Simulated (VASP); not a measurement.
A run of VASP 6.6.1:

File INCAR:

```
PREC = Accurate ; ENCUT = 400
EDIFF = 1E-6 ; ISMEAR = 0
SIGMA = 0.05 ; LREAL = False
LASPH = True ; NELM = 120
ALGO = Normal ; ISIF = 2
LWAVE = False ; LCHARG = False
LDIPOL = True ; IDIPOL = 3
DIPOL = 0.5 0.5 0.395 ; GGA = PE
IVDW = 12 ; NBANDS = 31
GGA_COMPAT = False ; NELMDL = -8
```

The input KPOINTS:

```
Automatic mesh
0
Gamma
  9 9 1
```

File POSCAR:

```
PtS2
1.0
    3.5412332590      0.0000000000      0.0000000000
   -1.7706166295      3.0667979630      0.0000000000
    0.0000000000      0.0000000000     22.4677897728
Pt S
2 4
Direct
    0.0000000000      0.0000000000      0.2555635201
    0.0000000000      1.0000000000      0.5348030425
    0.3333333333      0.6666666667      0.3108403166
    0.6666666667      0.3333333333      0.2002867236
    0.3333333333      1.6666666667      0.5900798390
    0.6666666667      1.3333333333      0.4795262460
```

Potentials or basis: VASP PAW PBE potentials, release 64 (Pt, S).

Run with:

```bash
$ cat potpaw_PBE.64/Pt/POTCAR potpaw_PBE.64/S/POTCAR > POTCAR
$ mpirun -np 1 vasp_std > vasp.out
```

Hardware: 1 thread of Intel(R) Xeon(R) Platinum 8488C (Sapphire Rapids), with other jobs on the host.

Q: Estimate the wall time of this run.

A: Run time: 87 s on 1 thread of Intel(R) Xeon(R) Platinum 8488C (Sapphire Rapids) (shared host), peak memory 0.29 GiB. Counts: scf iterations 21, k points 12.
